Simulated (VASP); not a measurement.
Ta: single point with PBEsol

Ta:

```
Ta
1.0
     2.94362    0.00000    0.00000
    -1.47181    2.54925    0.00000
     0.00000    0.00000   20.02803
Ta
8
Cartesian
  0.0000 0.0000 0.0000
  0.0000 1.6995 2.5035
  0.0000 0.0000 5.0070
  1.4718 0.8498 7.5105
  0.0000 0.0000 10.0140
  0.0000 1.6995 12.5175
  0.0000 0.0000 15.0210
  1.4718 0.8498 17.5245
```

This isn't the form of Ta at room conditions, which is bcc.

```yaml
Program: VASP 6.6.1
Task: single point
Functional: PBEsol
Potentials_or_basis: VASP PAW PBE potentials, release 64 (Ta_pv)
Cutoff: 500 eV
k_mesh: 18 × 18 × 3
Occupations: gaussian, width 0.1 eV
Spin: no spin polarisation
```

```json
{
 "Pressure": "-6.3 GPa",
 "Band gap on the k mesh": "zero (bands 44 and 45 overlap by 1.10 eV)"
}
```

Stress tensor (GPa, compression positive):
```
-6.49  0.00  0.00
 0.00 -6.49  0.00
 0.00  0.00 -5.98
```

Levels at points of the mesh, in eV from the Fermi level:
```
           k point  band 40  band 41  band 42  band 43  band 44  band 45  band 46  band 47  band 48  band 49
(0.00, 0.00, 0.00)     0.31     0.36     0.36     0.45     0.45     0.48     0.48     0.48     0.48     0.81
(0.50, 0.00, 0.00)    -0.98    -0.48     0.35     0.35     0.50     0.55     0.99     0.99     1.29     1.29
```

Run time: 12 min on 1 thread of Oxide Virtual Turin-like Processor, with other jobs on the host, peak memory 0.5 GiB.

Caveat: the cell stands under tension; the PAW data sets were made with another functional, which shifts forces and pressure a little; spin-orbit coupling is left out, which moves the levels of the heavy elements.
